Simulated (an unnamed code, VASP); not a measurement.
**One calculation of RbNbP2, two programs**

```
CELL_PARAMETERS angstrom
3.61599 0.00000 0.00000
-1.80799 3.13154 0.00000
0.00000 0.00000 8.21035
ATOMIC_POSITIONS crystal
Rb 0.00000 0.00000 0.00000
Nb 0.00000 0.00000 0.50000
P 0.33333 0.66667 0.68024
P 0.66667 0.33333 0.31976
```

Alike in both runs: functional PBE; k mesh 6 × 6 × 2; occupations gaussian, width 0.1 eV; no spin polarisation.

The unnamed code relaxed the structure, and its values are those at the end. VASP's run is a single point on that final structure, the one shown.

|  | VASP | unnamed code |
| --- | --- | --- |
| version | VASP 6.6.1 | unnamed code |
| potentials or method | VASP PAW PBE potentials, release 64 (Rb_sv, Nb_sv, P) | scalar-relativistic, plane waves, PAW |
| plane-wave cutoff (eV) | 520 | 420 |
| valence electrons in the cell | 32 | 32 |

|  | VASP | unnamed code | unnamed code less VASP |
| --- | --- | --- | --- |
| gap on the k mesh at the Fermi level (eV) | none | none | - |
| pressure (GPa) | -0.1 | 0.0 | +0.09 |
| rms of the force components (eV/Å) | 0.008 | 0.001 | -0.0064 |

A gap of «none» marks a metal or a gap that the smearing closes. The functional is the same, so the differences come from potentials, cutoffs and numerics.

The k mesh is coarse, so the values compare programs but aren't converged.

Run times:

|  | unnamed code | VASP |
| --- | --- | --- |
| wall time | 30 s | not given |
| run on | 1 thread | 1 core |
| processor | Arm Neoverse V1 | virtual AMD Turin |
| launch command | `dft run input.yaml --threads 1 --pin off --max-ram 2048MiB --backend cpu --events-out ev --progress --plain --runs-dir out` | `mpirun -np 1 vasp_std > vasp.out` |

Each time is that of a single run on a host shared with other jobs, which can slow it. The unnamed code's time covers its whole relaxation, of 10 steps. The unnamed code was a development build.
